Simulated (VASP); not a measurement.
# SiO2 (P1) in VASP: single point with LDA

Aim: the single point of SiO2 with LDA.

Program: VASP 6.6.1. These are calculated values, not measurements. Logs are shortened: lines on timing, memory, paths and dates and some standing lists are left out, and cuts for length are marked.

### 1 The cell of the first run

The typed cell holds 9 atoms: a = 4.865 Å, b = 4.865 Å, c = 5.364 Å, α = 90.00°, β = 90.00°, γ = 120.00°.

### 2 Single point, LDA (atoms displaced along several vibrational modes)

The input, INCAR:

```
ALGO = Normal ; EDIFF = 1E-6
ENCUT = 600 ; GGA_COMPAT = False
ISIF = 2 ; ISMEAR = 0
LASPH = True ; LCHARG = False
LREAL = False ; LWAVE = False
NBANDS = 34 ; NELM = 120
PREC = Accurate ; SIGMA = 0.05
```

The input, KPOINTS:

```
k-points
0
Gamma
  6 6 4
```

The input, POSCAR:

```
SiO2
1.0
    4.8649246827      0.0000000000      0.0000000000
   -2.4324623414      4.2131483627      0.0000000000
    0.0000000000      0.0000000000      5.3638530568
Si O
3 6
Direct
    0.4593896681     -0.0086548618      0.3362427744
   -0.0023913599      0.4689983656      0.6691613750
    0.5435694800      0.5373059781     -0.0054041493
    0.4056661734      0.2593267016      0.2032786297
    0.6967882966      0.1338016426      0.5780734489
    0.8766427395      0.6097710642      0.8831104100
    0.2858284988      0.4358071534      0.7757350019
    0.1167060651      0.7022332449      0.4269568224
    0.6173715185      0.8631863449      0.1328456871
```

Potentials or basis: VASP PAW LDA potentials, release 64 (Si, O).

The run is started by

```bash
cat potpaw_LDA.64/Si/POTCAR potpaw_LDA.64/O/POTCAR > POTCAR
mpirun -np 1 vasp_std > vasp.out
```

OUTCAR:

```text
EDIFF = 1E-6
   ENCUT = 600
   ISIF = 2
   ISMEAR = 0
   LASPH = True
   LREAL = False
   NELM = 120
   PREC = Accurate

 ion  position               nearest neighbor table
   1  0.459  0.991  0.336-   4 1.62   9 1.63   8 1.63   5 1.64   2 3.00   3 3.05   2 3.06   3 3.08

   2  0.998  0.469  0.669-   6 1.59   7 1.60   5 1.63   8 1.63   3 2.96   1 3.00   3 3.05   1 3.06

   3  0.544  0.537  0.995-   6 1.59   7 1.60   9 1.62   4 1.62   2 2.96   1 3.05   2 3.05   1 3.08

   4  0.406  0.259  0.203-   1 1.62   3 1.62
   5  0.697  0.134  0.578-   2 1.63   1 1.64
   6  0.877  0.610  0.883-   2 1.59   3 1.59
   7  0.286  0.436  0.776-   2 1.60   3 1.60
   8  0.117  0.702  0.427-   1 1.63   2 1.63
   9  0.617  0.863  0.133-   3 1.62   1 1.63

  LATTYP: Found a hexagonal cell.
 ALAT       =     4.8649246827
 C/A-ratio  =     1.1025562381

  Lattice vectors:

 A1 = (   4.8649246827,   0.0000000000,   0.0000000000)
 A2 = (  -2.4324623414,   4.2131483627,   0.0000000000)
 A3 = (   0.0000000000,   0.0000000000,   5.3638530568)

Analysis of symmetry for initial positions (statically):
=====================================================================
 Subroutine PRICEL returns:
 Original cell was already a primitive cell.

 Routine SETGRP: Setting up the symmetry group for a
 hexagonal supercell.

 Subroutine GETGRP returns: Found  1 space group operations
 (whereof  1 operations were pure point group operations)
 out of a pool of 24 trial point group operations.

The static configuration has the point symmetry C_1 .

Analysis of symmetry for dynamics (positions and initial velocities):
=====================================================================
 Subroutine PRICEL returns:
 Original cell was already a primitive cell.

 Routine SETGRP: Setting up the symmetry group for a
 hexagonal supercell.

 Subroutine GETGRP returns: Found  1 space group operations
 (whereof  1 operations were pure point group operations)
 out of a pool of 24 trial point group operations.

The dynamic configuration has the point symmetry C_1 .

 Subroutine INISYM returns: Found  1 space group operations
 (whereof  1 operations are pure point group operations),
 and found     1 'primitive' translations

----------------------------------------------------------------------------------------

                                     Primitive cell

  volume of cell :     109.9410

  direct lattice vectors                    reciprocal lattice vectors
     4.864924683  0.000000000  0.000000000     0.205553028  0.118676096  0.000000000
    -2.432462341  4.213148363  0.000000000     0.000000000  0.237352192  0.000000000
     0.000000000  0.000000000  5.363853057     0.000000000  0.000000000  0.186433146

  length of vectors
     4.864924683  4.864924683  5.363853057     0.237352192  0.237352192  0.186433146

  position of ions in fractional coordinates (direct lattice)
     0.459389668  0.991345138  0.336242774
     0.997608640  0.468998366  0.669161375
     0.543569480  0.537305978  0.994595851
     0.405666173  0.259326702  0.203278630
     0.696788297  0.133801643  0.578073449
     0.876642739  0.609771064  0.883110410
     0.285828499  0.435807153  0.775735002
     0.116706065  0.702233245  0.426956822
     0.617371519  0.863186345  0.132845687

  ion indices of the primitive-cell ions
   primitive index   ion index
                 1           1
                 2           2
                 3           3
                 4           4
                 5           5
                 6           6
                 7           7
                 8           8
                 9           9

----------------------------------------------------------------------------------------

 KPOINTS: k-points

Automatic generation of k-mesh.
 Grid dimensions read from file:
 generate k-points for:    6    6    4

 Generating k-lattice:

  Cartesian coordinates                     Fractional coordinates (reciprocal lattice)
     0.034258838  0.019779349  0.000000000     0.166666667  0.000000000  0.000000000
     0.000000000  0.039558699  0.000000000     0.000000000  0.166666667  0.000000000
     0.000000000  0.000000000  0.046608286     0.000000000  0.000000000  0.250000000

  Length of vectors
     0.039558699  0.039558699  0.046608286

  Shift w.r.t. Gamma in fractional coordinates (k-lattice)
     0.000000000  0.000000000  0.000000000

 Subroutine IBZKPT returns following result:
 ===========================================

 Found     76 irreducible k-points:

 Following reciprocal coordinates:
            Coordinates               Weight
  0.000000  0.000000  0.000000      1.000000
  0.166667  0.000000  0.000000      2.000000
  0.000000  0.166667  0.000000      2.000000
 -0.166667  0.166667  0.000000      2.000000
  0.333333  0.000000  0.000000      2.000000
  0.000000  0.333333  0.000000      2.000000
[... 16 lines left out ...]
  0.000000  0.166667  0.250000      2.000000
 -0.166667  0.166667  0.250000      2.000000
 [... further k-points ...]
   k-points           NKPTS =     76   k-points in BZ     NKDIM =     76   number of bands    NBANDS=     34
   number of dos      NEDOS =    301   number of ions     NIONS =      9
   total plane-waves  NPLWV =  76800
   dimension x,y,z NGX =    40 NGY =   40 NGZ =   48
   dimension x,y,z NGXF=    80 NGYF=   80 NGZF=   96
   ions per type =               3   6
   NGX,Y,Z   is equivalent  to a cutoff of  13.67, 13.67, 14.88 a.u.
   NGXF,Y,Z  is equivalent  to a cutoff of  27.34, 27.34, 29.75 a.u.
 SYSTEM =  unknown system
   PREC   = accura    normal or accurate (medium, high low for compatibility)
   ISTART =      0    job   : 0-new  1-cont  2-samecut
   ICHARG =      2    charge: 1-file 2-atom 10-const
   ISPIN  =      1    spin polarized calculation?
   LNONCOLLINEAR =      F non collinear calculations
   LSORBIT =      F    spin-orbit coupling
   LASPH  =      T    aspherical Exc in radial PAW
   ENCUT  =  600.0 eV  44.10 Ry    6.64 a.u.   9.72  9.72 10.71*2*pi/ulx,y,z
   NELM   =    120;   NELMIN=  2; NELMDL= -5     # of ELM steps
   EDIFF  = 0.1E-05   stopping-criterion for ELM
   LREAL  =      F    real-space projection
   EDIFFG = 0.1E-04   stopping-criterion for IOM
   NSW    =      0    number of steps for IOM
   IBRION =     -1    ionic relax: 0-MD 1-quasi-New 2-CG
   NFREE  =      0    steps in history (QN), initial steepest desc. (CG)
   ISIF   =      2    stress and relaxation
   ISYM   =      2    0-nonsym 1-usesym 2-fastsym
   POTIM  = 0.5000    time-step for ionic-motion
   TEBEG  =    0.0;   TEEND  =   0.0 temperature during run
   PSTRESS=    0.0 pullay stress
   NELECT =      48.0000    total number of electrons
   NUPDOWN=      -1.0000    fix difference up-down
   EMIN   =  10.00;   EMAX   =-10.00  energy-range for DOS
   EFERMI =   0.00;   METHOD = LEGACY
   ISMEAR =     0;   SIGMA  =   0.05  broadening in eV -4-tet -1-fermi 0-gaus
   EFERMI_NEDOS =   21; number of points for ismear=-14 and -15
   IALGO  =     38    algorithm
   IMIX   =      4    mixing-type and parameters
     AMIX     =   0.40;   BMIX     =  1.00
     AMIX_MAG =   1.60;   BMIX_MAG =  1.00
  volume/ion in A,a.u.               =      12.22        82.44
  Fermi-wavevector in a.u.,A,eV,Ry     =   1.241944  2.346934 20.985963  1.542425
  Thomas-Fermi vector in A             =   2.376320
   LORBIT       =      0    0 simple, 1 ext, 2 COOP (PROOUT), +10 PAW based schemes
   GGA     = CA    functional components
   LHFCALC =     F    Hartree Fock is set to
   AEXX    =    0.0000 exact exchange contribution
   IVDW    =     0    specifies the selected vdW correction
   LEPSILON=     F    determine dielectric tensor
   LRPA    =     F    only Hartree local field effects (RPA)
 non-spin polarized calculation
 Gauss-broadening in eV      SIGMA  =   0.05
  energy-cutoff  :      600.00
  volume of cell :      109.94
 maximum number of plane-waves:      3684
   NGX = 19   NGY = 19   NGZ = 21

 number of electron      47.9999999 magnetization

 Free energy of the ion-electron system (eV)
  ---------------------------------------------------
  ext. energy  EPLUGINS =         0.00000000
  ---------------------------------------------------
  free energy    TOTEN  =       -77.82137701 eV

  energy without entropy =      -77.82137701  energy(sigma->0) =      -77.82137701

 E-fermi :   1.4614     XC(G=0):  -9.9833

 val. band max:        1.2032986190   @ k =   0.5000   0.0000   0.0000
 cond. band min:       6.8310131646   @ k =   0.0000   0.0000   0.0000
 fundamental gap:      5.6277145456
 Fermi energy:         1.4613932734

 k-point     1 :       0.0000    0.0000    0.0000
  band No.  band energies     occupation
      1     -18.1343      2.00000
      2     -16.5837      2.00000
      3     -16.3792      2.00000
      4     -16.0520      2.00000
      5     -15.7153      2.00000
      6     -15.6172      2.00000
[... 26 lines left out ...]
     33      13.1716      0.00000
     34      13.3055      0.00000

 k-point     2 :       0.1667    0.0000    0.0000
  band No.  band energies     occupation
      1     -18.0421      2.00000
      2     -16.6076      2.00000
      3     -16.4827      2.00000
      4     -16.0224      2.00000
      5     -15.7553      2.00000
      6     -15.6230      2.00000
[... 26 lines left out ...]
     33      13.0844      0.00000
     34      13.1599      0.00000

 k-point     3 :       0.0000    0.1667    0.0000
  band No.  band energies     occupation
      1     -18.0588      2.00000
      2     -16.6353      2.00000
      3     -16.3672      2.00000
      4     -16.0601      2.00000
      5     -15.7706      2.00000
      6     -15.6392      2.00000
[... 26 lines left out ...]
     33      13.0606      0.00000
     34      13.2588      0.00000

 k-point     4 :      -0.1667    0.1667    0.0000
  band No.  band energies     occupation
      1     -18.0440      2.00000
      2     -16.6043      2.00000
      3     -16.4991      2.00000
      4     -16.0060      2.00000
      5     -15.7251      2.00000
      6     -15.6526      2.00000
[... 26 lines left out ...]
     33      12.9961      0.00000
     34      13.2864      0.00000

 k-point     5 :       0.3333    0.0000    0.0000
  band No.  band energies     occupation
      1     -17.7849      2.00000
      2     -16.9078      2.00000
      3     -16.4882      2.00000
      4     -15.9766      2.00000
      5     -15.8357      2.00000
      6     -15.6396      2.00000
[... 621 lines left out ...]
 k-point    22 :       0.1667    0.0000    0.2500
  band No.  band energies     occupation
      1     -17.9298      2.00000
      2     -17.0329      2.00000
      3     -16.2389      2.00000
      4     -15.9542      2.00000
      5     -15.7445      2.00000
      6     -15.6228      2.00000
[... 26 lines left out ...]
     33      12.9322      0.00000
     34      13.3433      0.00000

 k-point    23 :       0.0000    0.1667    0.2500
  band No.  band energies     occupation
      1     -17.9491      2.00000
      2     -17.0274      2.00000
      3     -16.0814      2.00000
      4     -16.0558      2.00000
      5     -15.7557      2.00000
      6     -15.6518      2.00000
[... 26 lines left out ...]
     33      12.8694      0.00000
     34      13.3010      0.00000

 k-point    24 :      -0.1667    0.1667    0.2500
  band No.  band energies     occupation
      1     -17.9273      2.00000
      2     -17.0549      2.00000
      3     -16.2139      2.00000
      4     -15.9491      2.00000
      5     -15.7197      2.00000
      6     -15.6553      2.00000
[... 26 lines left out ...]
     33      13.0616      0.00000
     34      13.3954      0.00000

 [... further k-points ...]
[... 5 lines left out ...]
  --------------------------------------------------------------------------------------
  -------------------------------------------------------------------------------------
  Total        0.5649545     -1.9516244     -1.0004486     -1.4100043      0.0879143     -1.4235939
  in kB        8.2331179    -28.4411451    -14.5795999    -20.5480815      1.2811807    -20.7461236
  external PRESSURE =     -11.5958757 kB  Pullay stress =       0.0000000 kB

 VOLUME and BASIS-vectors are now :
 -----------------------------------------------------------------------------
  energy-cutoff  :      600.00
  volume of cell :      109.94
      direct lattice vectors                 reciprocal lattice vectors
     4.864924683  0.000000000  0.000000000     0.205553028  0.118676096  0.000000000
    -2.432462341  4.213148363  0.000000000     0.000000000  0.237352192  0.000000000
     0.000000000  0.000000000  5.363853057     0.000000000  0.000000000  0.186433146

 POSITION                                       TOTAL-FORCE (eV/Angst)
 -----------------------------------------------------------------------------------
     -0.17651      4.17668      1.80356         0.255443      0.024413     -0.089631
      3.71247      1.97596      3.58928        -0.250885     -0.382349     -1.156767
      1.33745      2.26375      5.33487        -0.423206      0.311399      1.139679
      1.34273      1.09258      1.09036         0.294469     -0.146836      0.065180
      3.06436      0.56373      3.10070        -0.069465     -0.012583     -0.470781
      2.78156      2.56906      4.73687         0.156146      0.181904      0.174258
      0.33045      1.83612      4.16093         0.186029     -0.251433     -0.096572
     -1.14039      2.95861      2.29013         0.359717      0.298304      0.275397
      0.90380      3.63673      0.71256        -0.508248     -0.022820      0.159236
 -----------------------------------------------------------------------------------
    total drift:                                0.000865     -0.000864     -0.000440

  FREE ENERGIE OF THE ION-ELECTRON SYSTEM (eV)
  ---------------------------------------------------
  free  energy   TOTEN  =       -77.8213770118 eV

  energy  without entropy=      -77.8213770118  energy(sigma->0) =      -77.82137701
```

Wall time 7.2 min (1 thread of Oxide Virtual Turin-like, shared host); peak memory 0.34 GiB.

Results:

```yaml
Free_energy: -77.8214 eV
Pressure: -1.2 GPa
Largest_force: 1.255 eV/Å
Band_gap_on_the_k_mesh: 5.63 eV (least direct gap 5.89 eV)
```

Forces on the atoms (eV/Å):
```
Si   0.255  0.024 -0.090
Si  -0.251 -0.382 -1.157
Si  -0.423  0.311  1.140
O    0.294 -0.147  0.065
O   -0.069 -0.013 -0.471
O    0.156  0.182  0.174
O    0.186 -0.251 -0.097
O    0.360  0.298  0.275
O   -0.508 -0.023  0.159
```

Stress tensor (GPa, compression positive):
```
 0.82 -2.05 -2.07
-2.05 -2.84  0.13
-2.07  0.13 -1.46
```

Caveat: the cell differs from its parent crystal (atoms displaced along several vibrational modes); forces of over 1 eV/Å act on the atoms, so gaps and moduli don't describe the material at rest.
